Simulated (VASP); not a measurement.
Set up this calculation in VASP 6.6.1, as the native input.

```
Task                   : single point
Functional             : PBE
Potentials or basis    : VASP PAW PBE potentials, release 64 (Sr_sv, O)
Cutoff                 : 520 eV
k mesh                 : 2 × 2 × 2, shifted
Occupations            : fermi-dirac, width 0.1551 eV
Spin                   : no spin polarisation
Dipole correction      : no
Further INCAR settings : LREAL = Auto; ALGO = Normal; EDIFF = 1e-07; NBANDS = 78
```

The structure of SrO lies in POSCAR:

```
SrO
1.0
   -2.1796601131      3.7752820591      5.2567107590
   -2.1796601131      3.7752820591     -5.2567107590
   -6.5389803393     -3.7752820591      0.0000000000
Sr O
8 8
Direct
    0.9898038803      0.0741122586      0.3127131942
    0.4585193371      0.5244698936      0.3332997607
    0.7427914017      0.7591592416      0.8441441639
    0.2064138855      0.2762575609      0.8308954942
    0.4526841096      0.0320427425      0.1770253395
    0.9647887891      0.5070320073      0.1516081813
    0.2403939572      0.7835071569      0.6421924159
    0.7167584121      0.2782722359      0.6827959642
    0.7054118945      0.2805475444      0.3474180101
    0.2110301648      0.7674463601      0.3338280028
    0.4685225565      0.0203474317      0.8259944679
    0.9316334555      0.4815837745      0.8329162178
    0.7503730490      0.7895576284      0.1928202044
    0.2220740306      0.2878712593      0.1536590630
    0.4503061352      0.5224141544      0.6772573328
    0.9456109526     -0.0231376115      0.6724173227
```

This cell differs from its parent crystal: dynamics (nvt langevin) at 1800 K, volume x 1.06, from the last frame before.

These files were run (other wordings do the same):

INCAR

```
ALGO = Normal
EDIFF = 1E-7
ENCUT = 520
GGA = PE
ISIF = 2
ISMEAR = -1
LASPH = True
LCHARG = False
LREAL = Auto
LWAVE = False
NBANDS = 78
NELM = 60
PREC = Accurate
SIGMA = 0.1551
```

KPOINTS

```
Automatic mesh
0
Gamma
  2 2 2
  0.5 0.5 0.5
```

Potentials or basis: VASP PAW PBE potentials, release 64 (Sr_sv, O).

The run is started by

```console
$ cat potpaw_PBE.64/Sr_sv/POTCAR potpaw_PBE.64/O/POTCAR > POTCAR
$ mpirun -np 1 vasp_std > vasp.out
```

It gave:

| Quantity | Value |
| --- | --- |
| Pressure | -0.6 GPa |
| Largest force | 3.571 eV/Å |
| Band gap on the k mesh | 3.07 eV (least direct gap 3.09 eV) |

Caveat: the atoms stand as in a frame of molecular dynamics; a shifted mesh leaves out Γ, where band edges can lie; forces of over 1 eV/Å act on the atoms, so gaps and moduli don't describe the material at rest.

Run time: 2.4 min on 1 thread of Intel(R) Xeon(R) 6975P-C (Granite Rapids), on a shared host, peak memory 0.42 GiB.
